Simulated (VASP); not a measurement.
A run of VASP 6.6.1:

File POSCAR:

```
Rh
1.0
   -1.7880245185      1.7880245185      0.9770188383
    1.7880245185     -1.7880245185      0.9770188383
    1.7880245185      1.7880245185     -0.9770188383
Rh
2
Direct
   -0.3750000000     -0.1250000000     -0.2500000000
    0.3750000000      0.1250000000      0.2500000000
```

INCAR.step1

```
SYSTEM = Rh
ALGO = Normal
EDIFF = 1E-7
ENCUT = 520
GGA = PE
ISIF = 2
ISMEAR = -1
LASPH = .True.
LCHARG = .True.
LMAXMIX = 4
LREAL = .False.
LWAVE = .False.
NBANDS = 22
NELM = 60
PREC = Accurate
SIGMA = 0.08
```

Contents of KPOINTS.step1:

```
k-points
0
Gamma
  18 18 18
  0 0 0
```

Contents of INCAR.step2:

```
SYSTEM = Rh
ALGO = Normal
EDIFF = 1E-7
ENCUT = 520
GGA = PE
ICHARG = 11
ISIF = 2
ISMEAR = -5
LASPH = .True.
LCHARG = .False.
LMAXMIX = 4
LORBIT = 11
LREAL = .False.
LWAVE = .False.
NEDOS = 1001
NELM = 60
PREC = Accurate
SIGMA = 0.08
```

Contents of KPOINTS.step2:

```
k-points
0
Gamma
  27 27 27
  0 0 0
```

Potentials or basis: VASP PAW PBE potentials, release 64 (Rh_pv).

Launch:

```sh
$ cat potpaw_PBE.64/Rh_pv/POTCAR > POTCAR
$ cp INCAR.step1 INCAR
$ cp KPOINTS.step1 KPOINTS
$ mpirun -np 1 vasp_std > vasp.out
$ cp INCAR.step2 INCAR
$ cp KPOINTS.step2 KPOINTS
$ mpirun -np 1 vasp_std > vasp.out
```

Hardware: 1 thread of Oxide Virtual Turin-like Processor (shared host).

Question: How long does it take, and how much memory?

Answer: It took 6 min on 1 thread of Oxide Virtual Turin-like Processor, on a shared host, peak memory 0.51 GiB. Counts: k points 1470.
